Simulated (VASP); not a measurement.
# H3OF in VASP: notebook, part 2 of 2

VASP 6.6.1. The steps go on from the part before.

## 4. Single point, PBE+D3(BJ)

File INCAR:

```
SYSTEM = H3OF
PREC = Accurate ; ENCUT = 520
EDIFF = 1E-6 ; ISMEAR = -1
SIGMA = 0.05 ; LREAL = Auto
LASPH = .True. ; NELM = 100
ALGO = Normal ; ISIF = 2
LWAVE = .False. ; LCHARG = .True.
GGA = PE ; IVDW = 12
LELF = .True. ; LVHAR = .True.
NBANDS = 58
```

File KPOINTS:

```
regular mesh
0
Gamma
  1 1 1
  0 0 0
```

File POSCAR:

```
H3OF
1.0
    7.4650220000      0.0000000000      0.0000000000
    0.0000000000      7.4650220000      0.0000000000
    0.0000000000      0.0000000000      7.4650220000
F H O
5 15 5
Direct
   -0.0751236902      0.4292150780      0.7607613213
    0.7721075705      1.0549734482      0.8465748661
    0.5255443320      0.5247539793      0.7712100514
    0.2444600967      0.7652087295      0.4385117686
   -0.0557399563      0.8830382549      1.1380810398
   -0.0993834981      0.3672192795      0.8600644446
    0.7978677089      1.1526690745      0.9236945316
    0.5388865565      0.6300852161      0.6868164622
    0.1011383490      0.7386984258      0.4576007947
   -0.0893366423      0.9439355972      1.0287310607
    0.8673517640      0.7857043154      0.3952834968
    0.8556438280      0.6076204464      0.4956448889
    0.5023160012      0.2064829816      0.2919348396
    0.4572792954      0.3929794179      0.2279698573
    0.7676333707      0.2897245313      0.1666170575
    0.9853018518      0.2815396927      0.1376151336
    0.5788596470      0.9400910004      0.6696966198
    0.4433744469      0.8595420080      0.5201458214
    0.2684787801      0.5538094864      0.2866702871
    0.2489476923      0.5681563966      0.0688008689
    0.9350943641      0.7109557078      0.4803602722
    0.5578282288      0.3159267314      0.2622363337
    0.8699237591      0.2475813199      0.0957532342
    0.5572923965      0.8382694652      0.5866024239
    0.2733012709      0.4851961588      0.1780034942
```

Command:

```console
> cat potpaw_PBE.64/F/POTCAR potpaw_PBE.64/H/POTCAR potpaw_PBE.64/O/POTCAR > POTCAR
> mpirun -np 1 vasp_gam > vasp.out
```

It took 54 s on 1 thread of AMD EPYC 7R13 (Zen 3), shared host; peak memory 0.36 GiB.

The run converged. Its results:

| Property | Result |
| --- | --- |
| Free energy | -114.1007 eV |
| Pressure | -0.2 GPa |
| Largest force | 3.708 eV/Å |
| Band gap on the k mesh | 5.10 eV |
| Dispersion energy per atom | -0.020 eV |

Forces in eV/Å, atoms in the order of the input:
```
F    0.918  1.856 -3.076
F   -0.231 -1.209 -0.909
F    0.121  1.299 -1.156
F   -0.766 -0.278 -0.188
F   -0.052  0.136 -0.693
H   -0.807 -1.570  3.099
H    0.258  0.737  1.067
H   -0.218 -0.803  1.190
H    1.128 -0.128  0.072
H   -0.080 -0.452  0.674
H    0.322  0.108  0.173
H    0.668 -0.166  0.428
H   -0.482 -1.452  0.450
H   -0.374  0.430 -0.660
H   -0.613  0.378  0.647
H    0.878  0.464  0.659
H   -0.116 -0.714 -0.543
H    0.373 -0.248  0.602
H   -0.331  1.265  0.606
H    0.604 -1.350  2.251
O   -1.379  0.369 -0.578
O    1.689  0.610  0.066
O   -0.510 -0.257 -1.511
O   -0.156  0.420  0.129
O   -0.843  0.554 -2.798
```

Stress tensor (GPa, compression positive):
```
-0.06 -0.22 -0.48
-0.22  0.35  0.71
-0.48  0.71 -0.75
```

Levels at points of the mesh, in eV from the valence-band top:
| k point | band 37 | band 38 | band 39 | band 40 | band 41 | band 42 | band 43 | band 44 |
| --- | --- | --- | --- | --- | --- | --- | --- | --- |
| (0.00, 0.00, 0.00) | -0.74 | -0.49 | -0.13 | 0.00 | 5.10 | 7.46 | 7.66 | 7.94 |

Caveat: the k points lie up to 0.84 Å⁻¹ apart.

## 5. Single point, PBE+D3(BJ)

File INCAR:

```
SYSTEM = H3OF
ALGO     = Normal         ! electronic algorithm
EDIFF    = 1E-6           ! SCF threshold, eV
ENCUT    = 520            ! plane-wave cutoff, eV
GGA      = PE             ! functional
GGA_COMPAT= .FALSE.      
ISIF     = 2              ! what is computed and relaxed
ISMEAR   = -1             ! smearing method
IVDW     = 12             ! dispersion correction
LASPH    = .TRUE.         ! aspherical terms in the spheres
LCHARG   = .FALSE.        ! write CHGCAR
LREAL    = .FALSE.        ! projectors in reciprocal space
LWAVE    = .FALSE.        ! write WAVECAR
NBANDS   = 58             ! bands
NELM     = 120            ! most SCF steps
PREC     = Accurate       ! precision mode
SIGMA    = 0.05           ! smearing width, eV
```

File KPOINTS:

```
k-points
0
G
  1 1 1
  0 0 0
```

File POSCAR:

```
H3OF
1.0
    7.4650220000      0.0000000000      0.0000000000
    0.0000000000      7.4650220000      0.0000000000
    0.0000000000      0.0000000000      7.4650220000
F H O
5 15 5
Direct
   -0.0036168681      0.3966632650      0.8233063479
    0.7131526203      1.0130981530      0.8284637339
    0.5057989112      0.5653968602      0.8277269645
    0.2111849101      0.8532191868      0.4329391126
    0.0235364343      0.7803861797      0.9583628823
   -0.0018486215      0.3013386967      0.9114373675
    0.8057042565      1.0372641902      0.9118928250
    0.5126843565      0.6793951846      0.7537687096
    0.1290552124      0.7789126408      0.4880226743
   -0.0105960840      0.7561263718      0.8444583285
    0.8346793888      0.6772250638      0.5992346707
    0.9774251168      0.5242449386      0.6233873122
    0.5877812550      0.3797309640      0.2787533647
    0.6409358204      0.1992894328      0.3679292573
    0.8273116945      0.2160877758      0.1086533971
    1.0294008511      0.1727255459      0.1355253876
    0.5273259744      0.9364741323      0.7263876784
    0.3763284288      0.8531120203      0.5875803179
    0.2046745475      0.5580827491      0.1584188231
    0.3630531832      0.5524699056      0.0380976774
    0.9639221425      0.6603865334      0.6145326832
    0.6783235200      0.2990882009      0.2958062280
    0.9232658658      0.1564496394      0.0528732534
    0.4979757595      0.8377872162      0.6462271645
    0.3138503812      0.4851023882      0.1407899401
```

Command:

```console
> cat potpaw_PBE.64/F/POTCAR potpaw_PBE.64/H/POTCAR potpaw_PBE.64/O/POTCAR > POTCAR
> mpirun -np 1 vasp_gam > vasp.out
```

Run time: 32 s. Hardware: 1 thread of Intel Xeon 6975P-C (Granite Rapids), shared host; peak memory 0.39 GiB.

Results (log left out):

* Free energy: -114.2215 eV
* Pressure: 0.6 GPa
* Largest force: 4.034 eV/Å
* Band gap on the k mesh: 4.46 eV
* Dispersion energy per atom: -0.020 eV

Forces on the atoms (eV/Å):
```
F    0.297 -0.063 -0.130
F   -0.259 -0.033 -0.439
F    0.188  0.166 -0.033
F    1.344  1.232 -0.845
F    0.816  0.783  2.757
H   -0.480 -0.181 -0.033
H    0.699  0.150  0.656
H   -0.412 -0.244  0.086
H   -1.911 -1.412  1.015
H   -0.664 -0.998 -2.810
H    0.164  0.103 -0.139
H   -0.076  1.738  0.264
H   -3.062  2.142 -0.446
H   -0.486 -0.113  0.279
H   -2.009  1.379  1.555
H   -1.210 -0.610 -0.836
H   -0.125  0.140 -0.063
H    1.224  0.013  0.470
H    0.396 -0.478  0.235
H    0.402 -0.593 -0.124
O   -0.005 -1.180 -0.294
O    3.481 -2.037 -0.025
O    3.334 -0.521 -0.246
O   -0.948 -0.273 -0.727
O   -0.700  0.892 -0.126
```

Stress tensor (GPa, compression positive):
```
 0.39 -0.23 -0.29
-0.23  0.33  0.13
-0.29  0.13  0.94
```

Levels at points of the mesh, in eV from the valence-band top:
```
           k point  band 38  band 39  band 40  band 41  band 42  band 43
(0.00, 0.00, 0.00)    -1.08    -1.05     0.00     4.46     6.75     7.07
```

Caveat: the k points lie up to 0.84 Å⁻¹ apart.
